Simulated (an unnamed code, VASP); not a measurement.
ZnSe: VASP beside the unnamed code

```
Se Zn
1.0
     0.00000    2.83380    2.83380
     2.83380    0.00000    2.83380
     2.83380    2.83380    0.00000
Se Zn
1 1
Direct
  0.75000 0.75000 0.75000
  0.00000 0.00000 0.00000
```

Alike in both runs: task relaxation of cell and atoms; functional HSE06; k mesh 4 × 4 × 4; occupations fermi-dirac, width 0.05 eV; no spin polarisation.

```csv
,VASP,unnamed code
version,VASP 6.6.1,unnamed code
potentials or method,"VASP PAW PBE potentials, release 64 (Se, Zn)",unnamed-code PAW
plane-wave cutoff (eV),550,420
valence electrons in the cell,18,28
```

The unnamed code gave:

| Item | Value |
| --- | --- |
| gap on the k mesh at the Fermi level, each at its own relaxed structure (eV) | 2.34 |
| relaxed volume (Å³/atom) | 23.27 |
| relaxed length of the cell vector where the two differ most in proportion (Å) | 4.037 |

Problem. Estimate VASP's values.

Solution. gap on the k mesh at the Fermi level, each at its own relaxed structure (eV): 2.32; relaxed volume (Å³/atom): 23.28; relaxed length of the cell vector where the two differ most in proportion (Å): 4.038.

VASP's potentials hold 18 valence electrons a cell and the unnamed code's 28, so a difference there can come from the potentials and not from the codes.

The k mesh is coarse, so the values compare programs but aren't converged. Noted on the unnamed code's run: the plane-wave basis is chosen anew once the cell has moved, so the energies of steps on either side of that aren't comparable.

Time and hardware:

- unnamed code: 98 s of wall time on 2 threads of an Intel Xeon at 2.5 GHz (Skylake/Cascade Lake), started by `dft run input.yaml --threads 2 --pin off --max-ram 5632MiB --backend cpu --events-out ev --progress --plain --runs-dir out`.

Each time is that of a single run on a host shared with other jobs, which can slow it. The unnamed code's time covers its whole relaxation, of 4 steps. The unnamed code was a development build.
